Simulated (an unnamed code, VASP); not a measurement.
One calculation of N, two programs

```
CELL_PARAMETERS angstrom
9.00000 0.00000 0.00000
0.00000 9.20000 0.00000
0.00000 0.00000 10.10000
ATOMIC_POSITIONS crystal
N 0.50000 0.50000 0.44589
N 0.50000 0.50000 0.55411
```

Alike in both runs: task single point; functional r2SCAN; k mesh 1 × 1 × 1; occupations fermi-dirac, width 0.01 eV; no spin polarisation.

|  | VASP | unnamed code |
| --- | --- | --- |
| version | VASP 6.6.1 | unnamed code |
| potentials or method | VASP PAW PBE potentials, release 64 (N), cutoff 520 eV | all-electron PAW with datasets made for the slab, scalar-relativistic |

The unnamed code gave:

| Item | Value |
| --- | --- |
| gap on the k mesh at the Fermi level (eV) | 9.15 |
| rms of the force components (eV/Å) | 0.071 |

Task: Which values does VASP return?

Result: gap on the k mesh at the Fermi level (eV): 9.09; rms of the force components (eV/Å): 1.338.

VASP's potentials were made for PBE, not for r2SCAN. Atom by atom the forces differ by 1.409 eV/Å (rms over components). One of these differences is far larger than is usual between the two programs; its cause wasn't traced. The unnamed code ran all-electron here, and VASP with PAW potentials.

Noted on VASP's run: the standard files for N, O and F lose accuracy on very short bonds.

How long it took:

- unnamed code: 17 s of wall time on 4 threads of an Arm Neoverse V1, started by `dft run input.yaml --threads 4 --pin off --max-ram 10240MiB --backend cpu --events-out ev --progress --plain --runs-dir out`.

Each time is that of a single run on a shared host, so it is rough. A time includes anything else that the run computed. The unnamed code was a development build.
